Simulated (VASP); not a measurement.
Write the native input for VASP 6.6.1 that does the following.

```yaml
Task: single point
Functional: LDA
Potentials_or_basis: VASP PAW LDA potentials, release 64 (Mg, Se)
Cutoff: 600 eV
k_mesh: 6 × 6 × 6
Occupations: gaussian, width 0.1 eV
Spin: no spin polarisation
Dipole_correction: no
Further_INCAR_settings: ALGO = Normal; EDIFF = 1e-06; NBANDS = 11
```

The structure of MgSe (l) lies in POSCAR:

```
MgSe
1.0
    0.0000000000      2.9689276900      2.9689276900
    2.9689276900      0.0000000000      2.9689276900
    2.9689276900      2.9689276900      0.0000000000
Mg Se
1 1
Direct
    0.0000000000      0.0000000000      0.0000000000
    0.2500000000      0.2500000000      0.2500000000
```

These files were run (other wordings do the same):

INCAR

```
PREC = Accurate
ENCUT = 600
EDIFF = 1E-6
ISMEAR = 0
SIGMA = 0.1
LREAL = F
LASPH = T
NELM = 120
ALGO = Normal
ISIF = 2
LWAVE = F
LCHARG = F
GGA = CA
NBANDS = 11
GGA_COMPAT = F
```

KPOINTS

```
regular mesh
0
Gamma
  6 6 6
```

Potentials or basis: VASP PAW LDA potentials, release 64 (Mg, Se).

Run with:

```bash
$ cat potpaw_LDA.64/Mg/POTCAR potpaw_LDA.64/Se/POTCAR > POTCAR
$ mpirun -np 1 vasp_std > vasp.out
```

It gave:

- Pressure: -1.7 GPa
- Band gap on the k mesh: 2.42 eV, direct

Run time: 22 s on 1 thread of AMD EPYC 7R13, with other jobs on the host, peak memory 0.14 GiB.
